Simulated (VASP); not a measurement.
A run of VASP 6.6.1:

The input INCAR:

```
SYSTEM = V
ALGO     = Normal         ! electronic algorithm
EDIFF    = 1E-6           ! SCF threshold, eV
ENCUT    = 500            ! plane-wave cutoff, eV
GGA      = PE             ! functional
GGA_COMPAT= .False.      
ISIF     = 2              ! what is computed and relaxed
ISMEAR   = -1             ! smearing method
ISPIN    = 2              ! spin polarisation
LASPH    = .True.         ! aspherical terms in the spheres
LCHARG   = .False.        ! write CHGCAR
LDAU     = .True.         ! DFT+U
LDAUJ    = 0            
LDAUL    = 2              ! shell
LDAUPRINT= 1            
LDAUTYPE = 2            
LDAUU    = 4.3            ! U, eV
LMAXMIX  = 4              ! l up to which the mixer works
LORBIT   = 11             ! projections on sites
LREAL    = .False.        ! projectors in reciprocal space
LWAVE    = .False.        ! write WAVECAR
MAGMOM   = 0.8 0.8        ! initial moments
NBANDS   = 24             ! bands
NELM     = 200            ! most SCF steps
PREC     = Accurate       ! precision mode
SIGMA    = 0.1            ! smearing width, eV
```

File KPOINTS:

```
k-points
0
Gamma
  10 10 10
  0 0 0
```

Contents of POSCAR:

```
V
1.0
    3.0240000000      0.0000000000      0.0000000000
    0.0000000000      3.0240000000      0.0000000000
    0.0000000000      0.0000000000      3.0240000000
V
2
Direct
    0.0000000000      0.0000000000      0.0000000000
    0.5000000000      0.5000000000      0.5000000000
```

Potentials or basis: VASP PAW PBE potentials, release 64 (V_sv).

The run is started by

```bash
$ cat potpaw_PBE.64/V_sv/POTCAR > POTCAR
$ mpirun -np 1 vasp_std > vasp.out
```

Hardware: 1 thread of Intel Xeon 8259CL, on a shared host.

Problem. Estimate the wall time of this run.

Solution. Wall time 92 s on 1 thread of Intel Xeon 8259CL (shared host), peak memory 0.18 GiB. Counts: scf iterations 16, k points 56.
